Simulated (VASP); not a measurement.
# AlRu (rocksalt type) (Fm-3m) in VASP: a series of runs

Runs on AlRu (rocksalt type). Level: r2SCAN. Tasks: single point.

Everything below comes from runs of VASP 6.6.1. Logs are shortened: lines on timing, memory, paths and dates and some standing lists are left out, and cuts for length are marked.

### Step 1. The cell of the first run

The structure is cubic, space group Fm-3m (No. 225). Conventional cell: a = 4.045 Å, b = 4.045 Å, c = 4.045 Å, α = 90.00°, β = 90.00°, γ = 90.00°. Within 2.7 Å of Ru (site symmetry m-3m) lie 6 Al at 2.02 Å. Al (site symmetry m-3m) has 6 Ru at 2.02 Å within 2.7 Å.

### Step 2. Single point, r2SCAN (8.27 Å³/atom)

Input file POSCAR:

```
AlRu
1.0
    0.0000000000      2.0226356179      2.0226356179
    2.0226356179      0.0000000000      2.0226356179
    2.0226356179      2.0226356179      0.0000000000
Ru Al
1 1
Direct
    0.0000000000      0.0000000000      0.0000000000
    0.5000000000      0.5000000000      0.5000000000
```

Input file INCAR.step1:

```
PREC = Accurate ; ENCUT = 550
ISMEAR = -1 ; SIGMA = 0.05
LREAL = False ; LASPH = True
NELM = 120 ; NBANDS = 16
GGA = PE ; ALGO = Normal
EDIFF = 1E-5 ; LWAVE = True
LCHARG = False ; GGA_COMPAT = False
```

Input file INCAR.step2:

```
PREC = Accurate ; ENCUT = 550
EDIFF = 1E-6 ; ISMEAR = -1
SIGMA = 0.05 ; LREAL = False
LASPH = True ; NELM = 120
ALGO = Normal ; ISIF = 2
LWAVE = False ; LCHARG = False
METAGGA = R2SCAN ; LMIXTAU = True
NBANDS = 16 ; ISTART = 1
GGA_COMPAT = False
```

Input file KPOINTS:

```
Automatic mesh
0
Gamma
  13 13 13
```

Potentials or basis: VASP PAW PBE potentials, release 64 (Ru_pv, Al).

Launch:

```console
> cat potpaw_PBE.64/Ru_pv/POTCAR potpaw_PBE.64/Al/POTCAR > POTCAR
> cp INCAR.step1 INCAR
> mpirun -np 1 vasp_std > vasp.out
> cp INCAR.step2 INCAR
> mpirun -np 1 vasp_std > vasp.out
```

OUTCAR:

```text
PREC = Accurate
   ENCUT = 550
   EDIFF = 1E-6
   ISMEAR = -1
   LREAL = False
   LASPH = True
   NELM = 120
   ISIF = 2
   METAGGA = R2SCAN
   ISTART = 1

 ion  position               nearest neighbor table
   1  0.000  0.000  0.000-   2 2.02   2 2.02   2 2.02   2 2.02   2 2.02   2 2.02
   2  0.500  0.500  0.500-   1 2.02   1 2.02   1 2.02   1 2.02   1 2.02   1 2.02

  LATTYP: Found a face centered cubic cell.
 ALAT       =     4.0452712358

  Lattice vectors:

 A1 = (   0.0000000000,   2.0226356179,   2.0226356179)
 A2 = (   2.0226356179,   0.0000000000,   2.0226356179)
 A3 = (   2.0226356179,   2.0226356179,   0.0000000000)

Analysis of symmetry for initial positions (statically):
=====================================================================
 Subroutine PRICEL returns:
 Original cell was already a primitive cell.

 Routine SETGRP: Setting up the symmetry group for a
 face centered cubic supercell.

 Subroutine GETGRP returns: Found 48 space group operations
 (whereof 48 operations were pure point group operations)
 out of a pool of 48 trial point group operations.

The static configuration has the point symmetry O_h .

Analysis of symmetry for dynamics (positions and initial velocities):
=====================================================================
 Subroutine PRICEL returns:
 Original cell was already a primitive cell.

 Routine SETGRP: Setting up the symmetry group for a
 face centered cubic supercell.

 Subroutine GETGRP returns: Found 48 space group operations
 (whereof 48 operations were pure point group operations)
 out of a pool of 48 trial point group operations.

The dynamic configuration has the point symmetry O_h .

 Subroutine INISYM returns: Found 48 space group operations
 (whereof 48 operations are pure point group operations),
 and found     1 'primitive' translations

----------------------------------------------------------------------------------------

                                     Primitive cell

  volume of cell :      16.5494

  direct lattice vectors                    reciprocal lattice vectors
     0.000000000  2.022635618  2.022635618    -0.247202213  0.247202213  0.247202213
     2.022635618  0.000000000  2.022635618     0.247202213 -0.247202213  0.247202213
     2.022635618  2.022635618  0.000000000     0.247202213  0.247202213 -0.247202213

  length of vectors
     2.860438723  2.860438723  2.860438723     0.428166792  0.428166792  0.428166792

  position of ions in fractional coordinates (direct lattice)
     0.000000000  0.000000000  0.000000000
     0.500000000  0.500000000  0.500000000

  ion indices of the primitive-cell ions
   primitive index   ion index
                 1           1
                 2           2

----------------------------------------------------------------------------------------

 KPOINTS: Automatic mesh

Automatic generation of k-mesh.
 Grid dimensions read from file:
 generate k-points for:   13   13   13

 Generating k-lattice:

  Cartesian coordinates                     Fractional coordinates (reciprocal lattice)
    -0.019015555  0.019015555  0.019015555     0.076923077  0.000000000  0.000000000
     0.019015555 -0.019015555  0.019015555     0.000000000  0.076923077  0.000000000
     0.019015555  0.019015555 -0.019015555     0.000000000  0.000000000  0.076923077

  Length of vectors
     0.032935907  0.032935907  0.032935907

  Shift w.r.t. Gamma in fractional coordinates (k-lattice)
     0.000000000  0.000000000  0.000000000

 Subroutine IBZKPT returns following result:
 ===========================================

 Found     84 irreducible k-points:

 Following reciprocal coordinates:
            Coordinates               Weight
  0.000000  0.000000  0.000000      1.000000
  0.076923  0.000000  0.000000      8.000000
  0.153846  0.000000  0.000000      8.000000
  0.230769  0.000000  0.000000      8.000000
  0.307692  0.000000  0.000000      8.000000
  0.384615  0.000000  0.000000      8.000000
[... 16 lines left out ...]
  0.384615  0.153846  0.000000     24.000000
  0.461538  0.153846  0.000000     24.000000
 [... further k-points ...]
   k-points           NKPTS =     84   k-points in BZ     NKDIM =     84   number of bands    NBANDS=     16
   number of dos      NEDOS =    301   number of ions     NIONS =      2
   total plane-waves  NPLWV =  13824
   dimension x,y,z NGX =    24 NGY =   24 NGZ =   24
   dimension x,y,z NGXF=    48 NGYF=   48 NGZF=   48
   ions per type =               1   1
   NGX,Y,Z   is equivalent  to a cutoff of  13.95, 13.95, 13.95 a.u.
   NGXF,Y,Z  is equivalent  to a cutoff of  27.90, 27.90, 27.90 a.u.
 SYSTEM =  unknown system
   PREC   = accura    normal or accurate (medium, high low for compatibility)
   ISTART =      1    job   : 0-new  1-cont  2-samecut
   ICHARG =      0    charge: 1-file 2-atom 10-const
   ISPIN  =      1    spin polarized calculation?
   LNONCOLLINEAR =      F non collinear calculations
   LSORBIT =      F    spin-orbit coupling
   LASPH  =      T    aspherical Exc in radial PAW
   ENCUT  =  550.0 eV  40.42 Ry    6.36 a.u.   5.47  5.47  5.47*2*pi/ulx,y,z
   NELM   =    120;   NELMIN=  2; NELMDL=  0     # of ELM steps
   EDIFF  = 0.1E-05   stopping-criterion for ELM
   LREAL  =      F    real-space projection
   EDIFFG = 0.1E-04   stopping-criterion for IOM
   NSW    =      0    number of steps for IOM
   IBRION =     -1    ionic relax: 0-MD 1-quasi-New 2-CG
   NFREE  =      0    steps in history (QN), initial steepest desc. (CG)
   ISIF   =      2    stress and relaxation
   ISYM   =      2    0-nonsym 1-usesym 2-fastsym
   POTIM  = 0.5000    time-step for ionic-motion
   TEBEG  =    0.0;   TEEND  =   0.0 temperature during run
   PSTRESS=    0.0 pullay stress
   NELECT =      17.0000    total number of electrons
   NUPDOWN=      -1.0000    fix difference up-down
   EMIN   =  10.00;   EMAX   =-10.00  energy-range for DOS
   EFERMI =   0.00;   METHOD = LEGACY
   ISMEAR =    -1;   SIGMA  =   0.05  broadening in eV -4-tet -1-fermi 0-gaus
   EFERMI_NEDOS =   21; number of points for ismear=-14 and -15
   IALGO  =     38    algorithm
   IMIX   =      4    mixing-type and parameters
     AMIX     =   0.40;   BMIX     =  1.00
     AMIX_MAG =   1.60;   BMIX_MAG =  1.00
  volume/ion in A,a.u.               =       8.27        55.84
[... 37 lines left out ...]
      3     -24.2434      2.00000
      4       6.4249      2.00000
      5      14.1710      2.00000
      6      14.1710      2.00000
[... 8 lines left out ...]
     15      41.1998      0.00000
     16      41.1998      0.00000

 k-point     2 :       0.0769    0.0000    0.0000
  band No.  band energies     occupation
      1     -24.2956      2.00000
      2     -24.2524      2.00000
      3     -24.2524      2.00000
      4       6.6553      2.00000
      5      14.0126      2.00000
      6      14.2859      2.00000
[... 8 lines left out ...]
     15      40.2536      0.00000
     16      40.6521      0.00000

 k-point     3 :       0.1538    0.0000    0.0000
  band No.  band energies     occupation
      1     -24.4387      2.00000
      2     -24.2773      2.00000
      3     -24.2773      2.00000
      4       7.3025      2.00000
      5      13.6499      2.00000
      6      14.4548      2.00000
[... 8 lines left out ...]
     15      38.3575      0.00000
     16      39.0221      0.00000

 k-point     4 :       0.2308    0.0000    0.0000
  band No.  band energies     occupation
      1     -24.6362      2.00000
      2     -24.3123      2.00000
      3     -24.3123      2.00000
      4       8.2138      2.00000
      5      13.3516      2.00000
      6      14.3396      2.00000
[... 8 lines left out ...]
     15      36.7706      0.00000
     16      36.7706      0.00000

 k-point     5 :       0.3077    0.0000    0.0000
  band No.  band energies     occupation
      1     -24.8410      2.00000
      2     -24.3492      2.00000
      3     -24.3492      2.00000
      4       9.0805      2.00000
      5      13.4558      2.00000
      6      14.0824      2.00000
[... 8 lines left out ...]
     15      36.1129      0.00000
     16      36.1129      0.00000

 k-point     6 :       0.3846    0.0000    0.0000
  band No.  band energies     occupation
      1     -25.0070      2.00000
      2     -24.3797      2.00000
      3     -24.3797      2.00000
      4       9.5703      2.00000
      5      13.8562      2.00000
      6      13.8562      2.00000
[... 8 lines left out ...]
     15      37.8962      0.00000
     16      37.8962      0.00000

 k-point     7 :       0.4615    0.0000    0.0000
  band No.  band energies     occupation
      1     -25.0993      2.00000
      2     -24.3968      2.00000
      3     -24.3968      2.00000
      4       9.7190      2.00000
      5      13.7299      2.00000
      6      13.7299      2.00000
[... 8 lines left out ...]
     15      39.7986      0.00000
     16      39.7986      0.00000

 k-point     8 :       0.0769    0.0769    0.0000
  band No.  band energies     occupation
      1     -24.3006      2.00000
      2     -24.2613      2.00000
      3     -24.2613      2.00000
      4       6.7321      2.00000
      5      13.8808      2.00000
      6      14.3785      2.00000
[... 8 lines left out ...]
     15      39.9446      0.00000
     16      39.9446      0.00000

 k-point     9 :       0.1538    0.0769    0.0000
  band No.  band energies     occupation
      1     -24.4068      2.00000
      2     -24.2860      2.00000
      3     -24.2806      2.00000
      4       7.2421      2.00000
      5      13.5422      2.00000
      6      14.5617      2.00000
[... 8 lines left out ...]
     15      38.2966      0.00000
     16      38.5536      0.00000
[... 172 lines left out ...]
 k-point    19 :      -0.0769    0.0769    0.0000
  band No.  band energies     occupation
      1     -24.3696      2.00000
      2     -24.2798      2.00000
      3     -24.2615      2.00000
      4       7.0262      2.00000
      5      13.7463      2.00000
      6      14.4515      2.00000
[... 8 lines left out ...]
     15      38.4790      0.00000
     16      39.8346      0.00000

 k-point    20 :       0.1538    0.1538    0.0000
  band No.  band energies     occupation
      1     -24.4508      2.00000
      2     -24.3104      2.00000
      3     -24.3104      2.00000
      4       7.5954      2.00000
      5      13.1596      2.00000
      6      14.6965      2.00000
[... 8 lines left out ...]
     15      37.7855      0.00000
     16      37.7856      0.00000

 k-point    21 :       0.2308    0.1538    0.0000
  band No.  band energies     occupation
      1     -24.5758      2.00000
      2     -24.3448      2.00000
      3     -24.3432      2.00000
      4       8.2991      2.00000
      5      12.7608      2.00000
      6      14.2697      2.00000
[... 8 lines left out ...]
     15      36.3842      0.00000
     16      36.7913      0.00000

 k-point    22 :       0.3077    0.1538    0.0000
  band No.  band energies     occupation
      1     -24.7363      2.00000
      2     -24.3861      2.00000
      3     -24.3813      2.00000
      4       9.1942      2.00000
      5      12.5293      2.00000
      6      13.8212      2.00000
[... 8 lines left out ...]
     15      35.8303      0.00000
     16      36.1707      0.00000

 k-point    23 :       0.3846    0.1538    0.0000
  band No.  band energies     occupation
      1     -24.8887      2.00000
      2     -24.4356      2.00000
      3     -24.4114      2.00000
      4       9.9592      2.00000
      5      12.6902      2.00000
      6      13.4826      2.00000
[... 8 lines left out ...]
     15      36.4905      0.00000
     16      37.8495      0.00000

 k-point    24 :       0.4615    0.1538    0.0000
  band No.  band energies     occupation
      1     -24.9987      2.00000
      2     -24.4808      2.00000
      3     -24.4285      2.00000
      4      10.3206      2.00000
      5      12.9652      2.00000
      6      13.6625      2.00000
[... 8 lines left out ...]
     15      37.3616      0.00000
     16      39.3333      0.00000

 [... further k-points ...]

------------------------ aborting loop because EDIFF is reached ----------------------------------------

  FORCE on cell =-STRESS in cart. coord.  units (eV):
  Direction    XX          YY          ZZ          XY          YZ          ZX
  --------------------------------------------------------------------------------------
  -------------------------------------------------------------------------------------
  Total       33.6987491     33.6987491     33.6987491     -0.0000000      0.0000000     -0.0000000
  in kB     3262.4315964   3262.4315964   3262.4315964     -0.0000000      0.0000000     -0.0000000
  external PRESSURE =    3262.4315964 kB  Pullay stress =       0.0000000 kB

 VOLUME and BASIS-vectors are now :
 -----------------------------------------------------------------------------
  energy-cutoff  :      550.00
  volume of cell :       16.55
      direct lattice vectors                 reciprocal lattice vectors
     0.000000000  2.022635618  2.022635618    -0.247202213  0.247202213  0.247202213
     2.022635618  0.000000000  2.022635618     0.247202213 -0.247202213  0.247202213
     2.022635618  2.022635618  0.000000000     0.247202213  0.247202213 -0.247202213

 POSITION                                       TOTAL-FORCE (eV/Angst)
 -----------------------------------------------------------------------------------
      0.00000      0.00000      0.00000        -0.000000      0.000000      0.000000
      2.02264      2.02264      2.02264         0.000000     -0.000000     -0.000000
 -----------------------------------------------------------------------------------
    total drift:                                0.000000     -0.000000     -0.000000

  FREE ENERGIE OF THE ION-ELECTRON SYSTEM (eV)
  ---------------------------------------------------
  free  energy   TOTEN  =       -23.6126808738 eV

  energy  without entropy=      -23.6080978145  energy(sigma->0) =      -23.61038934
```

It took 53 s on 1 thread of Intel Xeon 8481C, shared host; peak memory 0.16 GiB.

Results:

```
Free energy            : -23.6127 eV
Pressure               : 326.2 GPa
Band gap on the k mesh : zero (an odd number of electrons rules out a gap without spin polarisation)
```

Caveat: the cell stands under pressure; the PAW data sets were made with another functional, which shifts forces and pressure a little.

### Step 3. Single point, r2SCAN

This run uses another cell than the first one, of 15.04 Å³/atom.

Input file POSCAR:

```
AlRu
1.0
    0.0000000000      2.4686721687      2.4686721687
    2.4686721687      0.0000000000      2.4686721687
    2.4686721687      2.4686721687      0.0000000000
Ru Al
1 1
Direct
    0.0000000000      0.0000000000      0.0000000000
    0.5000000000      0.5000000000      0.5000000000
```

Input file INCAR.step1:

```
ALGO = Normal
EDIFF = 1E-5
ENCUT = 550
GGA = PE
GGA_COMPAT = F
ISMEAR = -1
LASPH = T
LCHARG = F
LREAL = F
LWAVE = T
NBANDS = 16
NELM = 120
PREC = Accurate
SIGMA = 0.05
```

Input file INCAR.step2:

```
ALGO = Normal
EDIFF = 1E-6
ENCUT = 550
GGA_COMPAT = F
ISIF = 2
ISMEAR = -1
ISTART = 1
LASPH = T
LCHARG = T
LELF = T
LMIXTAU = T
LREAL = F
LVHAR = T
LWAVE = F
METAGGA = R2SCAN
NBANDS = 16
NELM = 120
PREC = Accurate
SIGMA = 0.05
```

Input file KPOINTS:

```
k-points
0
Gamma
  13 13 13
```

Potentials or basis: VASP PAW PBE potentials, release 64 (Ru_pv, Al).

Launch:

```console
> cat potpaw_PBE.64/Ru_pv/POTCAR potpaw_PBE.64/Al/POTCAR > POTCAR
> cp INCAR.step1 INCAR
> mpirun -np 1 vasp_std > vasp.out
> cp INCAR.step2 INCAR
> mpirun -np 1 vasp_std > vasp.out
```

Run time: 3.2 min. Hardware: 1 thread of Intel Xeon 8481C, shared host; peak memory 0.2 GiB.

Results (log left out):

| Quantity | Value |
| --- | --- |
| Free energy | -31.8570 eV |
| Pressure | 0.1 GPa |
| Band gap on the k mesh | zero (an odd number of electrons rules out a gap without spin polarisation) |

Levels at points of the mesh, in eV from the Fermi level:
```tsv
k point	band 7	band 8	band 9	band 10	band 11	band 12
(0.00, 0.00, 0.00)	-2.19	-1.90	-1.90	7.15	7.15	7.15
```

Caveat: an empty level that is flat over the whole mesh can mark a ghost state of the potentials, or a narrow d or f band; the PAW data sets were made with another functional, which shifts forces and pressure a little.

### Step 4. Single point, r2SCAN (13.24 Å³/atom)

This run uses another cell than the first one, of 13.24 Å³/atom.

Input file POSCAR:

```
AlRu
1.0
    0.0000000000      2.3656889699      2.3656889699
    2.3656889699      0.0000000000      2.3656889699
    2.3656889699      2.3656889699      0.0000000000
Ru Al
1 1
Direct
    0.0000000000      0.0000000000      0.0000000000
    0.5000000000      0.5000000000      0.5000000000
```

Input file INCAR.step1:

```
SYSTEM = AlRu
PREC = Accurate
ENCUT = 550
ISMEAR = -1
SIGMA = 0.05
LREAL = .False.
LASPH = .True.
NELM = 120
NBANDS = 16
GGA = PE
ALGO = Normal
EDIFF = 1E-5
LWAVE = .True.
LCHARG = .False.
GGA_COMPAT = .False.
```

Input file INCAR.step2:

```
SYSTEM = AlRu
PREC = Accurate
ENCUT = 550
EDIFF = 1E-6
ISMEAR = -1
SIGMA = 0.05
LREAL = .False.
LASPH = .True.
NELM = 120
ALGO = Normal
ISIF = 2
LWAVE = .False.
LCHARG = .False.
METAGGA = R2SCAN
LMIXTAU = .True.
NBANDS = 16
ISTART = 1
GGA_COMPAT = .False.
```

Input file KPOINTS:

```
Automatic mesh
0
Gamma
  13 13 13
  0 0 0
```

Launch:

```console
> cat potpaw_PBE.64/Ru_pv/POTCAR potpaw_PBE.64/Al/POTCAR > POTCAR
> cp INCAR.step1 INCAR
> mpirun -np 1 vasp_std > vasp.out
> cp INCAR.step2 INCAR
> mpirun -np 1 vasp_std > vasp.out
```

It took 4 min on 1 thread of Intel Xeon 8481C, shared host; peak memory 0.19 GiB.

Results (log left out):

```
Free energy            : -31.5901 eV
Pressure               : 26.3 GPa
Band gap on the k mesh : zero (an odd number of electrons rules out a gap without spin polarisation)
```

Levels at points of the mesh, in eV from the Fermi level:
```
           k point  band 5  band 6  band 7  band 8  band 9  band 10  band 11  band 12  band 13  band 14
(0.00, 0.00, 0.00)   -2.72   -2.72   -2.72   -2.30   -2.30     7.92     7.92     7.92    10.60    11.06
```

Caveat: the cell stands under pressure; the PAW data sets were made with another functional, which shifts forces and pressure a little.

### Step 5. Overview

| cell | gap on the mesh (eV) | pressure (GPa) |
| --- | --- | --- |
| a = 2.860 Å, angles 60.0°, 2 atoms | none | 326.2 |
| a = 3.491 Å, angles 60.0°, 2 atoms | none | 0.1 |
| a = 3.346 Å, angles 60.0°, 2 atoms | none | 26.3 |

Alike in all rows: task single point; level r2SCAN; potentials or basis VASP PAW PBE potentials, release 64 (Ru_pv, Al); no spin polarisation; k mesh 13 × 13 × 13; cutoff (eV) 550; smearing fermi-dirac 0.05 eV.

Caveats: the PAW data sets were made with another functional, which shifts forces and pressure a little; the cell stands under pressure (at least some runs); an empty level that is flat over the whole mesh can mark a ghost state of the potentials, or a narrow d or f band (at least some runs).

Absolute energies hang on the potentials; compare differences alone.
